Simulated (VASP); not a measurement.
# Ti6O (Im-3m) in VASP: single point with PBE

Aim: the single point of Ti6O with PBE.

Everything below comes from runs of VASP 6.6.1. Logs are shortened: lines on timing, memory, paths and dates and some standing lists are left out, and cuts for length are marked.

## (1) The cell of the first run

The structure is cubic, space group Im-3m (No. 229). The conventional cell has a = 6.052 Å, b = 6.052 Å, c = 6.052 Å, α = 90.00°, β = 90.00°, γ = 90.00°. Ti (site symmetry 4mm) has 1 O at 1.97 Å and 1 Ti at 2.11 Å within 2.6 Å. Within 2.6 Å of O (site symmetry m-3m) lie 6 Ti at 1.97 Å.

The cell was generated, and may not be a known phase.

## (2) Single point, PBE, collinear spin

INCAR reads:

```
SYSTEM = Ti6O
  ALGO = Normal
  EDIFF = 1E-6
  ENCUT = 520
  GGA = PE
  ISIF = 2
  ISMEAR = 0
  ISPIN = 2
  LASPH = .TRUE.
  LCHARG = .FALSE.
  LMAXMIX = 4
  LORBIT = 11
  LREAL = .FALSE.
  LWAVE = .FALSE.
  MAGMOM = 1 1 1 1 1 1 0
  NBANDS = 52
  NELM = 150
  PREC = Accurate
  SIGMA = 0.1
```

KPOINTS reads:

```
k-points
0
G
  4 4 4
  0 0 0
```

POSCAR reads:

```
Ti6O
1.0
   -3.0260792700      3.0260792700      3.0260792700
    3.0260792700     -3.0260792700      3.0260792700
    3.0260792700      3.0260792700     -3.0260792700
Ti O
6 1
Direct
    0.0000000000      0.3260228700      0.3260228700
    0.0000000000      0.6739771300      0.6739771300
    0.3260228700      0.0000000000      0.3260228700
    0.6739771300      0.0000000000      0.6739771300
    0.3260228700      0.3260228700      0.0000000000
    0.6739771300      0.6739771300      0.0000000000
    0.0000000000      0.0000000000      0.0000000000
```

Potentials or basis: VASP PAW PBE potentials, release 64 (Ti_sv, O).

Started as:

```bash
$ cat potpaw_PBE.64/Ti_sv/POTCAR potpaw_PBE.64/O/POTCAR > POTCAR
$ mpirun -np 1 vasp_std > vasp.out
```

OUTCAR:

```text
SYSTEM = Ti6O
   EDIFF = 1E-6
   ENCUT = 520
   GGA = PE
   ISIF = 2
   ISMEAR = 0
   ISPIN = 2
   LASPH = .TRUE.
   LORBIT = 11
   LREAL = .FALSE.
   NELM = 150
   PREC = Accurate

 ion  position               nearest neighbor table
   1  0.000  0.326  0.326-   7 1.97   2 2.11   5 2.79   3 2.79   4 2.79   6 2.79
   2  0.000  0.674  0.674-   7 1.97   1 2.11   5 2.79   4 2.79   6 2.79   3 2.79
   3  0.326  0.000  0.326-   7 1.97   4 2.11   5 2.79   1 2.79   2 2.79   6 2.79
   4  0.674  0.000  0.674-   7 1.97   3 2.11   2 2.79   5 2.79   6 2.79   1 2.79
   5  0.326  0.326  0.000-   7 1.97   6 2.11   1 2.79   3 2.79   2 2.79   4 2.79
   6  0.674  0.674  0.000-   7 1.97   5 2.11   2 2.79   4 2.79   3 2.79   1 2.79
   7  0.000  0.000  0.000-   1 1.97   2 1.97   3 1.97   4 1.97   5 1.97   6 1.97

  LATTYP: Found a body centered cubic cell.
 ALAT       =     6.0521585400

  Lattice vectors:

 A1 = (  -3.0260792700,   3.0260792700,   3.0260792700)
 A2 = (   3.0260792700,  -3.0260792700,   3.0260792700)
 A3 = (   3.0260792700,   3.0260792700,  -3.0260792700)

Analysis of symmetry for initial positions (statically):
=====================================================================
 Subroutine PRICEL returns:
 Original cell was already a primitive cell.

 Routine SETGRP: Setting up the symmetry group for a
 body centered cubic supercell.

 Subroutine GETGRP returns: Found 48 space group operations
 (whereof 48 operations were pure point group operations)
 out of a pool of 48 trial point group operations.

The static configuration has the point symmetry O_h .

Analysis of symmetry for dynamics (positions and initial velocities):
=====================================================================
 Subroutine PRICEL returns:
 Original cell was already a primitive cell.

 Routine SETGRP: Setting up the symmetry group for a
 body centered cubic supercell.

 Subroutine GETGRP returns: Found 48 space group operations
 (whereof 48 operations were pure point group operations)
 out of a pool of 48 trial point group operations.

The dynamic configuration has the point symmetry O_h .

Analysis of structural, dynamic, and magnetic symmetry:
=====================================================================
 Subroutine PRICEL returns:
 Original cell was already a primitive cell.

 Routine SETGRP: Setting up the symmetry group for a
 body centered cubic supercell.
[... 133 lines left out ...]
 maximum number of plane-waves:      3043
 NGX is ok and might be reduce to    40
   NGX = 19   NGY = 19   NGZ = 19

 number of electron      78.0000014 magnetization       0.0039756

 Free energy of the ion-electron system (eV)
  ---------------------------------------------------
  ext. energy  EPLUGINS =         0.00000000
  ---------------------------------------------------
  free energy    TOTEN  =       -52.32417313 eV

  energy without entropy =      -52.28014120  energy(sigma->0) =      -52.30215716

 E-fermi :   8.1714     XC(G=0): -11.4046

 val. band max:        8.1369474116   @ k =   0.2500   0.0000   0.0000
 cond. band min:       8.2004640722   @ k =   0.2500   0.2500   0.0000
 fundamental gap:      0.0635166606
 Fermi energy:         8.1713553194

 spin component 1

 k-point     1 :       0.0000    0.0000    0.0000
  band No.  band energies     occupation
      1     -48.9983      1.00000
      2     -48.8750      1.00000
      3     -48.8750      1.00000
      4     -48.3921      1.00000
      5     -48.3921      1.00000
      6     -48.3921      1.00000
[... 421 lines left out ...]
     50       9.4712      0.00000
     51      10.6401      0.00000
 Fermi energy:         8.1713553194

 spin component 2

 k-point     1 :       0.0000    0.0000    0.0000
  band No.  band energies     occupation
      1     -48.9977      1.00000
      2     -48.8745      1.00000
      3     -48.8745      1.00000
      4     -48.3916      1.00000
      5     -48.3916      1.00000
      6     -48.3916      1.00000
[... 421 lines left out ...]
     50       9.4717      0.00000
     51      10.6406      0.00000
 [bands above 51 left out]

------------------------ aborting loop because EDIFF is reached ----------------------------------------

  FORCE on cell =-STRESS in cart. coord.  units (eV):
  Direction    XX          YY          ZZ          XY          YZ          ZX
  --------------------------------------------------------------------------------------
  -------------------------------------------------------------------------------------
  Total        2.2801213      2.2801213      2.2801213      0.0000000      0.0000000     -0.0000000
  in kB       32.9585154     32.9585154     32.9585154      0.0000000      0.0000000     -0.0000000
  external PRESSURE =      32.9585154 kB  Pullay stress =       0.0000000 kB

 VOLUME and BASIS-vectors are now :
 -----------------------------------------------------------------------------
  energy-cutoff  :      520.00
  volume of cell :      110.84
      direct lattice vectors                 reciprocal lattice vectors
    -3.026079270  3.026079270  3.026079270     0.000000000  0.165230305  0.165230305
     3.026079270 -3.026079270  3.026079270     0.165230305  0.000000000  0.165230305
     3.026079270  3.026079270 -3.026079270     0.165230305  0.165230305  0.000000000

 POSITION                                       TOTAL-FORCE (eV/Angst)
 -----------------------------------------------------------------------------------
      1.97314      0.00000      0.00000         1.205940      0.000000     -0.000000
      4.07902      0.00000      0.00000        -1.205940      0.000000     -0.000000
      0.00000      1.97314      0.00000        -0.000000      1.205940     -0.000000
      0.00000      4.07902      0.00000        -0.000000     -1.205940     -0.000000
      0.00000      0.00000      1.97314        -0.000000      0.000000      1.205940
      0.00000      0.00000      4.07902         0.000000      0.000000     -1.205940
      0.00000      0.00000      0.00000        -0.000000      0.000000      0.000000
 -----------------------------------------------------------------------------------
    total drift:                                0.000000      0.000000     -0.000000

  FREE ENERGIE OF THE ION-ELECTRON SYSTEM (eV)
  ---------------------------------------------------
  free  energy   TOTEN  =       -52.3241731316 eV

  energy  without entropy=      -52.2801411979  energy(sigma->0) =      -52.30215716

 total charge

# of ion       s       p       d       tot
------------------------------------------
    1        2.183   6.111   2.143  10.437
    2        2.183   6.111   2.143  10.437
    3        2.183   6.111   2.143  10.437
    4        2.183   6.111   2.143  10.437
    5        2.183   6.111   2.143  10.437
    6        2.183   6.111   2.143  10.437
    7        1.569   3.600   0.000   5.169
--------------------------------------------------
tot         14.664  40.268  12.857  67.789

 magnetization (x)

# of ion       s       p       d       tot
------------------------------------------
    1        0.000   0.000   0.000   0.000
    2        0.000   0.000   0.000   0.000
    3        0.000   0.000   0.000   0.000
    4        0.000   0.000   0.000   0.000
    5        0.000   0.000   0.000   0.000
    6        0.000   0.000   0.000   0.000
    7       -0.000  -0.000   0.000  -0.000
--------------------------------------------------
tot          0.000   0.000   0.003   0.003
```

stdout:

```text
POSCAR found type information on POSCAR TiO
 POSCAR found :  2 types and       7 ions
 scaLAPACK will be used
 LDA part: xc-table for (Slater+PW92), standard interpolation
 POSCAR, INCAR and KPOINTS ok, starting setup
 FFT: planning ... GRIDC
 FFT: planning ... GRID_SOFT
 FFT: planning ... GRID
 WAVECAR not read
 entering main loop
```

Run time: 3 min. Hardware: 1 thread of AMD EPYC 7R13, shared host; peak memory 0.28 GiB.

What came out:

* Free energy: -52.3242 eV
* Pressure: 3.3 GPa
* Largest force: 1.206 eV/Å
* Band gap on the k mesh: zero (filled and empty bands overlap)
* Net moment: 0.00 μB per cell
* Valence electrons inside the program's atomic spheres: Ti 10.44; O 5.17

Forces on the atoms (eV/Å):
```
Ti   1.206  0.000  0.000
Ti  -1.206  0.000  0.000
Ti   0.000  1.206  0.000
Ti   0.000 -1.206  0.000
Ti   0.000  0.000  1.206
Ti   0.000  0.000 -1.206
O    0.000  0.000  0.000
```

Levels at points of the mesh, in eV from the Fermi level:
Spin up:
```
           k point  band 37  band 38  band 39  band 40  band 41  band 42
(0.00, 0.00, 0.00)    -0.47    -0.44    -0.44    -0.44     0.09     0.09
(0.50, 0.00, 0.00)    -1.08    -0.77    -0.11     0.25     0.44     0.49
(0.50, 0.50, 0.50)    -0.56    -0.32    -0.32    -0.32     0.03     0.03
```
Spin down:
```tsv
k point	band 37	band 38	band 39	band 40	band 41	band 42
(0.00, 0.00, 0.00)	-0.47	-0.44	-0.44	-0.44	0.09	0.09
(0.50, 0.00, 0.00)	-1.08	-0.77	-0.11	0.25	0.44	0.50
(0.50, 0.50, 0.50)	-0.56	-0.32	-0.32	-0.32	0.04	0.04
```

Caveat: the k points lie up to 0.37 Å⁻¹ apart; forces of over 1 eV/Å act on the atoms, so gaps and moduli don't describe the material at rest.

The gap in the log of VASP goes by the Fermi energy; the results here count the filled bands.